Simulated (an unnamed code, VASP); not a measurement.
## Two plane-wave programs on WC

INCAR

```
SYSTEM = WC
PREC     = Accurate       ! precision mode
ENCUT    = 520            ! plane-wave cutoff, eV
EDIFF    = 1E-7           ! SCF threshold, eV
ISMEAR   = 0              ! smearing method
SIGMA    = 0.15           ! smearing width, eV
LREAL    = .False.        ! projectors in reciprocal space
LASPH    = .True.         ! aspherical terms in the spheres
NELM     = 100            ! most SCF steps
ALGO     = Normal         ! electronic algorithm
ISIF     = 2              ! what is computed and relaxed
LWAVE    = .False.        ! write WAVECAR
LCHARG   = .True.         ! write CHGCAR
GGA      = PE             ! functional
LELF     = .True.         ! ELF
LVHAR    = .True.       
NBANDS   = 16             ! bands
```

The input KPOINTS:

```
regular mesh
0
Gamma
  18 18 16
  0 0 0
```

Contents of POSCAR:

```
WC
1.0
    2.9005014360      0.0000000000      0.0000000000
   -1.4502507180      2.5119079273      0.0439583887
    0.0000000000      0.0495075000      2.8290000000
W C
1 1
Direct
    0.0000000000      0.0000000000      0.0000000000
    0.6666666667      0.3333333333      0.5000000000
```

Input for the unnamed code:

```yaml
crystal:
  lattice:
    - [2.900501436, 0.0, 0.0]
    - [-1.450250718, 2.5119079273, 0.0439583887]
    - [0.0, 0.0495075, 2.829]
  atoms:
    - { symbol: W, position: [0.0, 0.0, 0.0] }
    - { symbol: C, position: [0.6666666667, 0.3333333333, 0.5] }
basis:
  ecutwfc: 420
kpoints:
  mp_grid: { grid: [18, 18, 16] }
hamiltonian:
  xc: pbe
scf:
  occupations: { method: gaussian, width: 0.15 }
output:
  forces: true
  stress: true
  eigenvalues: true
  write_density: true
  write_potential: true
  elf: true
  volumetric_format: npy
```

Change from the starting cell: strain +0.0350 x Voigt [0, 0, 0, 1, 0, 0], atoms carried along.

Alike in both runs: task single point; functional PBE; k mesh 18 × 18 × 16; occupations gaussian, width 0.15 eV; no spin polarisation.

|  | VASP | unnamed code |
| --- | --- | --- |
| version | VASP 6.6.1 | unnamed code |
| potentials or method | VASP PAW PBE potentials, release 64 (W_sv, C) | scalar-relativistic, plane waves, PAW |
| plane-wave cutoff (eV) | 520 | 420 |
| valence electrons in the cell | 18 | 18 |

VASP gave:

```
gap on the k mesh at the Fermi level (eV)                     : none
pressure (GPa)                                                : 10.2
traceless stress, the component that is largest in VASP (GPa) : -11.25
rms of the force components (eV/Å)                            : 0.022
```

Estimate the unnamed code's values.

gap on the k mesh at the Fermi level (eV): none; pressure (GPa): 9.0; traceless stress, the component that is largest in VASP (GPa): -11.21; rms of the force components (eV/Å): 0.022.

Atom by atom the forces differ by 0.000 eV/Å (rms over components). A gap of «none» marks a metal or a gap that the smearing closes. With one functional, cell and mesh, what is left measures potentials, basis and numerics.

Neither program's run includes spin-orbit coupling.

Run times:

|  | unnamed code | VASP |
| --- | --- | --- |
| wall time | 16 s | not given |
| run on | 1 thread | 1 core |
| processor | AMD EPYC 9R45 (Zen 5) | Intel Xeon 6975P-C (Granite Rapids) |
| launch command | `dft run input.yaml --threads 1 --pin off --max-ram 2560MiB --backend cpu --events-out ev --progress --plain --runs-dir out` | `mpirun -np 1 vasp_std > vasp.out` |

Each run was timed once on a host shared with other jobs, which can slow it. A run may also have computed things that aren't shown. The unnamed code was a development build.
